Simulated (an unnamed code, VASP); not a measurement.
# MgO2: VASP beside the unnamed code

```
CELL_PARAMETERS angstrom
1.72868 0.99805 3.01102
-1.72868 0.99805 3.01102
0.00000 -1.99610 3.01102
ATOMIC_POSITIONS crystal
Mg 0.00000 0.00000 0.00000
O 0.42879 0.42879 0.42879
O 0.57121 0.57121 0.57121
```

Alike in both runs: task single point; functional r2SCAN; k mesh 12 × 12 × 12; occupations gaussian, width 0.05 eV; no spin polarisation.

|  | VASP | unnamed code |
| --- | --- | --- |
| version | VASP 6.6.1 | unnamed code |
| potentials or method | VASP PAW PBE potentials, release 64 (Mg_sv, O) | scalar-relativistic, plane waves, PAW |
| plane-wave cutoff (eV) | 920 | 500 |
| valence electrons in the cell | 22 | 22 |

The unnamed code gave:

| Quantity | Value |
| --- | --- |
| gap on the k mesh at the Fermi level (eV) | 2.04 |
| least direct gap on the mesh (eV) | 2.56 |
| pressure (GPa) | 15.3 |
| traceless stress, the component that is largest in VASP (GPa) | 68.31 |
| rms of the force components (eV/Å) | 4.191 |

Question: Which values does VASP return?

Answer: gap on the k mesh at the Fermi level (eV): 2.05; least direct gap on the mesh (eV): 2.57; pressure (GPa): 16.8; traceless stress, the component that is largest in VASP (GPa): 71.11; rms of the force components (eV/Å): 4.473.

VASP's potentials were made for PBE, not for r2SCAN. Atom by atom the forces differ by 0.282 eV/Å (rms over components).

Run times:

|  | VASP | unnamed code |
| --- | --- | --- |
| wall time | not given | 6.4 s |
| run on | 1 core | 1 thread |
| processor | Intel Xeon Platinum 8259CL (Skylake/Cascade Lake) | Intel Xeon 6975P-C (Granite Rapids) |
| launch command | `mpirun -np 1 vasp_std > vasp.out` | `dft run input.yaml --threads 1 --pin off --max-ram 2560MiB --backend cpu --events-out ev --progress --plain --runs-dir out` |

Each time is that of a single run on a host shared with other jobs, which can slow it. A time includes anything else that the run computed. The unnamed code was a development build. These times show the scale of the cost.
